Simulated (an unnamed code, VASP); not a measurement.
## TiB2 in VASP and in the unnamed code

File INCAR:

```
PREC = Accurate
ENCUT = 600
EDIFF = 1E-6
ISMEAR = 0
SIGMA = 0.1
LREAL = False
LASPH = True
NELM = 80
ALGO = Normal
ISIF = 3
LWAVE = False
LCHARG = False
IBRION = 2
NSW = 100
EDIFFG = -0.002
```

KPOINTS

```
regular mesh
0
Gamma
  15 15 12
```

POSCAR

```
TiB2
1.0
    2.9947159665      0.0000000029      0.0000000000
   -1.4973579857      2.5935001026      0.0000000000
    0.0000000000      0.0000000000      3.1567000230
Ti B
1 2
Direct
    0.0000000000      0.0000000000      0.0000000000
    0.3333333333      0.6666666667      0.5000000000
    0.6666666667      0.3333333333      0.5000000000
```

Input for the unnamed code:

```yaml
crystal:
  lattice:
    - [2.9947159684, 2.9e-09, 0.0]
    - [-1.4973579867, 2.5935001043, 0.0]
    - [0.0, 0.0, 3.1567000252]
  atoms:
    - { symbol: Ti, position: [0.0, 0.0, 0.0] }
    - { symbol: B, position: [0.3333333333, 0.6666666667, 0.5] }
    - { symbol: B, position: [0.6666666667, 0.3333333333, 0.5] }
basis:
  ecutwfc: 600.0
kpoints:
  mp_grid: { grid: [15, 15, 12] }
hamiltonian:
  xc: lda
  pseudopotentials: { kind: paw, paw: { folder: soft_1 } }
scf:
  occupations: { method: gaussian, width: 0.1 }
output:
  forces: true
  stress: true
  eigenvalues: true
  write_density: true
  write_potential: true
  elf: true
  volumetric_format: npy
relax:
  adjacent_minimum: "off"
  f_tol: 0.002
  max_steps: 80
  cell: { stress_tol: 0.02 }
```

Alike in both runs: task relaxation of cell and atoms; functional LDA; k mesh 15 × 15 × 12; occupations gaussian, width 0.1 eV; no spin polarisation.

|  | VASP | unnamed code |
| --- | --- | --- |
| version | VASP 6.6.1 | unnamed code |
| potentials or method | VASP PAW LDA potentials, release 64 (Ti_sv, B), cutoff 600 eV | scalar-relativistic, plane waves, PAW |
| valence electrons in the cell | 18 | 18 |

The unnamed code gave:

| Quantity | Value |
| --- | --- |
| gap on the k mesh at the Fermi level, each at its own relaxed structure (eV) | none |
| relaxed volume (Å³/atom) | 8.17 |
| relaxed cell length with the largest relative difference (Å) | 3.159 |

**Question.** Which values does VASP return?

**Answer.** gap on the k mesh at the Fermi level, each at its own relaxed structure (eV): none; relaxed volume (Å³/atom): 8.19; relaxed cell length with the largest relative difference (Å): 3.162.

LDA's correlation is that of Perdew and Zunger in VASP and of Perdew and Wang (1992) in the unnamed code. A gap of «none» marks a metal or a gap that the smearing closes.

Time and hardware:

- unnamed code: 3.7 s of wall time on 4 threads of an Intel Xeon 6975P-C (Granite Rapids), started by `dft run input.yaml --threads 4 --pin off --max-ram 10240MiB --backend cpu --events-out ev --progress --plain --runs-dir out`.

Each run was timed once on a shared host, so it is rough. The unnamed code's time covers its whole relaxation, of 4 steps. The unnamed code was a development build.
